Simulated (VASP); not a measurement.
# InP in VASP: a series of runs

InP is run at these levels: PBE; tasks: single point.

All numbers are computed with VASP 6.6.1; they aren't measurements. Logs are shortened: lines on timing, memory, paths and dates and some standing lists are left out, and cuts for length are marked.

### Step 1. The cell of the first run

The cell holds a slab with vacuum, 2 atoms: a = 4.434 Å, b = 4.434 Å, c = 28.000 Å, α = 90.00°, β = 90.00°, γ = 120.00°.

### Step 2. Single point, PBE

INCAR reads:

```
  ALGO = Normal
  DIPOL = 0.5 0.5 0.500
  EDIFF = 1E-6
  ENCUT = 400
  GGA = PE
  GGA_COMPAT = False
  IDIPOL = 3
  ISIF = 2
  ISMEAR = 0
  LASPH = True
  LCHARG = False
  LDIPOL = True
  LREAL = False
  LWAVE = False
  NBANDS = 16
  NELM = 120
  NELMDL = -8
  PREC = Accurate
  SIGMA = 0.02
```

KPOINTS reads:

```
k-points
0
Gamma
  9 9 1
```

POSCAR reads:

```
InP
1.0
    4.4340000000      0.0000000000      0.0000000000
   -2.2170000000      3.8399566404      0.0000000000
    0.0000000000      0.0000000000     28.0000000000
In P
1 1
Direct
    0.3333333333      0.6666666667      0.5153035714
    0.6666666667      0.3333333333      0.4846964286
```

Potentials or basis: VASP PAW PBE potentials, release 64 (In_d, P).

Run with:

```bash
$ cat potpaw_PBE.64/In_d/POTCAR potpaw_PBE.64/P/POTCAR > POTCAR
$ mpirun -np 1 vasp_std > vasp.out
```

OUTCAR:

```text
EDIFF = 1E-6
   ENCUT = 400
   GGA = PE
   ISIF = 2
   ISMEAR = 0
   LASPH = True
   LREAL = False
   NELM = 120
   NELMDL = -8
   PREC = Accurate

 ion  position               nearest neighbor table
   1  0.333  0.667  0.515-   2 2.70   2 2.70   2 2.70
   2  0.667  0.333  0.485-   1 2.70   1 2.70   1 2.70

  LATTYP: Found a hexagonal cell.
 ALAT       =     4.4340000000
 C/A-ratio  =     6.3148398737

  Lattice vectors:

 A1 = (   4.4340000000,   0.0000000000,   0.0000000000)
 A2 = (  -2.2170000000,   3.8399566404,   0.0000000000)
 A3 = (   0.0000000000,   0.0000000000,  28.0000000000)

Analysis of symmetry for initial positions (statically):
=====================================================================
 Subroutine PRICEL returns:
 Original cell was already a primitive cell.

 Routine SETGRP: Setting up the symmetry group for a
 hexagonal supercell.

 Subroutine GETGRP returns: Found  6 space group operations
 (whereof  6 operations were pure point group operations)
 out of a pool of 24 trial point group operations.

The static configuration has the point symmetry C_3v.

Analysis of symmetry for dynamics (positions and initial velocities):
=====================================================================
 Subroutine PRICEL returns:
 Original cell was already a primitive cell.

 Routine SETGRP: Setting up the symmetry group for a
 hexagonal supercell.

 Subroutine GETGRP returns: Found  6 space group operations
 (whereof  6 operations were pure point group operations)
 out of a pool of 24 trial point group operations.

The dynamic configuration has the point symmetry C_3v.

 Subroutine INISYM returns: Found  6 space group operations
 (whereof  6 operations are pure point group operations),
 and found     1 'primitive' translations

----------------------------------------------------------------------------------------

                                     Primitive cell

  volume of cell :     476.7383

  direct lattice vectors                    reciprocal lattice vectors
     4.434000000  0.000000000  0.000000000     0.225529995  0.130209804  0.000000000
    -2.217000000  3.839956640  0.000000000     0.000000000  0.260419607  0.000000000
     0.000000000  0.000000000 28.000000000     0.000000000  0.000000000  0.035714286

  length of vectors
     4.434000000  4.434000000 28.000000000     0.260419607  0.260419607  0.035714286

  position of ions in fractional coordinates (direct lattice)
     0.333333333  0.666666667  0.515303571
     0.666666667  0.333333333  0.484696429

  ion indices of the primitive-cell ions
   primitive index   ion index
                 1           1
                 2           2

----------------------------------------------------------------------------------------

 KPOINTS: k-points

Automatic generation of k-mesh.
 Grid dimensions read from file:
 generate k-points for:    9    9    1

 Generating k-lattice:

  Cartesian coordinates                     Fractional coordinates (reciprocal lattice)
     0.025058888  0.014467756  0.000000000     0.111111111  0.000000000  0.000000000
     0.000000000  0.028935512  0.000000000     0.000000000  0.111111111  0.000000000
     0.000000000  0.000000000  0.035714286     0.000000000  0.000000000  1.000000000

  Length of vectors
     0.028935512  0.028935512  0.035714286

  Shift w.r.t. Gamma in fractional coordinates (k-lattice)
     0.000000000  0.000000000  0.000000000

 Subroutine IBZKPT returns following result:
 ===========================================

 Found     12 irreducible k-points:

 Following reciprocal coordinates:
            Coordinates               Weight
  0.000000  0.000000  0.000000      1.000000
  0.111111 -0.000000  0.000000      6.000000
  0.222222 -0.000000  0.000000      6.000000
  0.333333  0.000000  0.000000      6.000000
  0.444444 -0.000000  0.000000      6.000000
  0.111111  0.111111  0.000000      6.000000
  0.222222  0.111111  0.000000     12.000000
  0.333333  0.111111  0.000000     12.000000
  0.444444  0.111111  0.000000      6.000000
  0.222222  0.222222  0.000000      6.000000
  0.333333  0.222222  0.000000     12.000000
  0.333333  0.333333  0.000000      2.000000
   k-points           NKPTS =     12   k-points in BZ     NKDIM =     12   number of bands    NBANDS=     16
   number of dos      NEDOS =    301   number of ions     NIONS =      2
   total plane-waves  NPLWV = 172800
   dimension x,y,z NGX =    30 NGY =   30 NGZ =  192
   dimension x,y,z NGXF=    60 NGYF=   60 NGZF=  384
   ions per type =               1   1
   NGX,Y,Z   is equivalent  to a cutoff of  11.25, 11.25, 11.40 a.u.
   NGXF,Y,Z  is equivalent  to a cutoff of  22.50, 22.50, 22.80 a.u.
 SYSTEM =  unknown system
   PREC   = accura    normal or accurate (medium, high low for compatibility)
   ISTART =      0    job   : 0-new  1-cont  2-samecut
   ICHARG =      2    charge: 1-file 2-atom 10-const
   ISPIN  =      1    spin polarized calculation?
   LNONCOLLINEAR =      F non collinear calculations
   LSORBIT =      F    spin-orbit coupling
   LASPH  =      T    aspherical Exc in radial PAW
   ENCUT  =  400.0 eV  29.40 Ry    5.42 a.u.   7.23  7.23 45.66*2*pi/ulx,y,z
   NELM   =    120;   NELMIN=  2; NELMDL= -8     # of ELM steps
   EDIFF  = 0.1E-05   stopping-criterion for ELM
   LREAL  =      F    real-space projection
   EDIFFG = 0.1E-04   stopping-criterion for IOM
   NSW    =      0    number of steps for IOM
   IBRION =     -1    ionic relax: 0-MD 1-quasi-New 2-CG
   NFREE  =      0    steps in history (QN), initial steepest desc. (CG)
   ISIF   =      2    stress and relaxation
   ISYM   =      2    0-nonsym 1-usesym 2-fastsym
   POTIM  = 0.5000    time-step for ionic-motion
   TEBEG  =    0.0;   TEEND  =   0.0 temperature during run
   PSTRESS=    0.0 pullay stress
   NELECT =      18.0000    total number of electrons
   NUPDOWN=      -1.0000    fix difference up-down
   EMIN   =  10.00;   EMAX   =-10.00  energy-range for DOS
   EFERMI =   0.00;   METHOD = LEGACY
   ISMEAR =     0;   SIGMA  =   0.02  broadening in eV -4-tet -1-fermi 0-gaus
   EFERMI_NEDOS =   21; number of points for ismear=-14 and -15
   IALGO  =     38    algorithm
   IMIX   =      4    mixing-type and parameters
     AMIX     =   0.40;   BMIX     =  1.00
     AMIX_MAG =   1.60;   BMIX_MAG =  1.00
  volume/ion in A,a.u.               =     238.37      1608.59
  Fermi-wavevector in a.u.,A,eV,Ry     =   0.549211  1.037858  4.103958  0.301632
  Thomas-Fermi vector in A             =   1.580241
   LORBIT       =      0    0 simple, 1 ext, 2 COOP (PROOUT), +10 PAW based schemes
   GGA     = PE    functional components
   LHFCALC =     F    Hartree Fock is set to
   AEXX    =    0.0000 exact exchange contribution
   IVDW    =     0    specifies the selected vdW correction
   LEPSILON=     F    determine dielectric tensor
   LRPA    =     F    only Hartree local field effects (RPA)
 non-spin polarized calculation
 Gauss-broadening in eV      SIGMA  =   0.02
  energy-cutoff  :      400.00
  volume of cell :      476.74
 maximum number of plane-waves:      8701
 NGX is ok and might be reduce to    30
   NGX = 15   NGY = 15   NGZ = 91

 dipolmoment           0.000000      0.000000      0.000004 electrons x Angstroem

 number of electron      17.9999986 magnetization

 dipolmoment           0.000000      0.000000     -0.135353 electrons x Angstroem

 Free energy of the ion-electron system (eV)
  ---------------------------------------------------
  ext. energy  EPLUGINS =         0.00000000
  ---------------------------------------------------
  free energy    TOTEN  =        -7.17069425 eV

  energy without entropy =       -7.17069425  energy(sigma->0) =       -7.17069425

 E-fermi :  -3.8794     XC(G=0):  -1.5355

 val. band max:       -3.9831277269   @ k =   0.0000   0.0000   0.0000
 cond. band min:      -3.0075998401   @ k =   0.0000   0.0000   0.0000
 fundamental gap:      0.9755278868
 Fermi energy:        -3.8794459549

 k-point     1 :       0.0000    0.0000    0.0000
  band No.  band energies     occupation
      1     -17.8596      2.00000
      2     -17.7821      2.00000
      3     -17.7821      2.00000
      4     -17.6722      2.00000
      5     -17.6722      2.00000
      6     -13.3398      2.00000
[... 8 lines left out ...]
     15       0.8683      0.00000
     16       1.4162      0.00000

 k-point     2 :       0.1111   -0.0000    0.0000
  band No.  band energies     occupation
      1     -17.8566      2.00000
      2     -17.7858      2.00000
      3     -17.7822      2.00000
      4     -17.6744      2.00000
      5     -17.6680      2.00000
      6     -13.2576      2.00000
[... 8 lines left out ...]
     15       1.1166      0.00000
     16       1.5404      0.00000

 k-point     3 :       0.2222   -0.0000    0.0000
  band No.  band energies     occupation
      1     -17.8494      2.00000
      2     -17.7951      2.00000
      3     -17.7827      2.00000
      4     -17.6799      2.00000
      5     -17.6574      2.00000
      6     -13.0280      2.00000
[... 8 lines left out ...]
     15       1.7524      0.00000
     16       1.8347      0.00000

 k-point     4 :       0.3333    0.0000    0.0000
  band No.  band energies     occupation
      1     -17.8423      2.00000
      2     -17.8051      2.00000
      3     -17.7833      2.00000
      4     -17.6856      2.00000
      5     -17.6452      2.00000
      6     -12.7153      2.00000
[... 8 lines left out ...]
     15       2.3358      0.00000
     16       2.3942      0.00000
[... 96 lines left out ...]
 k-point    10 :       0.2222    0.2222    0.0000
  band No.  band energies     occupation
      1     -17.8365      2.00000
      2     -17.8088      2.00000
      3     -17.7859      2.00000
      4     -17.6838      2.00000
      5     -17.6452      2.00000
      6     -12.5585      2.00000
[... 8 lines left out ...]
     15       2.1799      0.00000
     16       2.7181      0.00000

 k-point    11 :       0.3333    0.2222    0.0000
  band No.  band energies     occupation
      1     -17.8307      2.00000
      2     -17.8141      2.00000
      3     -17.7875      2.00000
      4     -17.6839      2.00000
      5     -17.6426      2.00000
      6     -12.3519      2.00000
[... 8 lines left out ...]
     15       2.9912      0.00000
     16       3.0983      0.00000

 k-point    12 :       0.3333    0.3333    0.0000
  band No.  band energies     occupation
      1     -17.8251      2.00000
      2     -17.8182      2.00000
      3     -17.7889      2.00000
      4     -17.6820      2.00000
      5     -17.6443      2.00000
      6     -12.2756      2.00000
[... 8 lines left out ...]
     15       3.2212      0.00000
     16       3.3828      0.00000

------------------------ aborting loop because EDIFF is reached ----------------------------------------

 vacuum level on the upper side and lower side of the slab       (xc-potential included)        -0.711         0.698

  FORCE on cell =-STRESS in cart. coord.  units (eV):
  Direction    XX          YY          ZZ          XY          YZ          ZX
  --------------------------------------------------------------------------------------
  -------------------------------------------------------------------------------------
  Total       -3.2304440     -3.2304440     -0.9850626     -0.0000000      0.0000000      0.0000000
  in kB      -10.8565730    -10.8565730     -3.3105060     -0.0000000      0.0000000      0.0000000
  external PRESSURE =      -8.3412173 kB  Pullay stress =       0.0000000 kB

 VOLUME and BASIS-vectors are now :
 -----------------------------------------------------------------------------
  energy-cutoff  :      400.00
  volume of cell :      476.74
      direct lattice vectors                 reciprocal lattice vectors
     4.434000000  0.000000000  0.000000000     0.225529995  0.130209804  0.000000000
    -2.217000000  3.839956640  0.000000000     0.000000000  0.260419607  0.000000000
     0.000000000  0.000000000 28.000000000     0.000000000  0.000000000  0.035714286

 POSITION                                       TOTAL-FORCE (eV/Angst)
 -----------------------------------------------------------------------------------
     -0.00000      2.55997     14.42850        -0.000000     -0.000000     -1.132995
      2.21700      1.27999     13.57150         0.000000      0.000000      1.132995
 -----------------------------------------------------------------------------------
    total drift:                                0.000000     -0.000000     -0.000575

  FREE ENERGIE OF THE ION-ELECTRON SYSTEM (eV)
  ---------------------------------------------------
  free  energy   TOTEN  =        -7.1706942526 eV

  energy  without entropy=       -7.1706942526  energy(sigma->0) =       -7.17069425

 vacuum level on the upper side and lower side of the slab         0.309         1.749
```

Wall time 4.9 min (1 thread of Intel Xeon 8259CL, shared host); peak memory 0.44 GiB.

Results:

* Free energy: -7.1707 eV
* Largest force: 1.133 eV/Å
* Band gap on the k mesh: 0.98 eV

Forces in eV/Å, atoms in the order of the input:
```
In   0.000  0.000 -1.133
P    0.000  0.000  1.133
```

Levels at points of the mesh, in eV from the valence-band top:
| k point | band 7 | band 8 | band 9 | band 10 | band 11 | band 12 |
| --- | --- | --- | --- | --- | --- | --- |
| (0.00, 0.00, 0.00) | -2.42 | 0.00 | 0.00 | 0.98 | 2.77 | 4.38 |

Caveat: spin-orbit coupling is left out, which moves the levels of the heavy elements.

(Part 1 of 2 ends here.)

The gap in the log of VASP goes by the Fermi energy; the results here count the filled bands.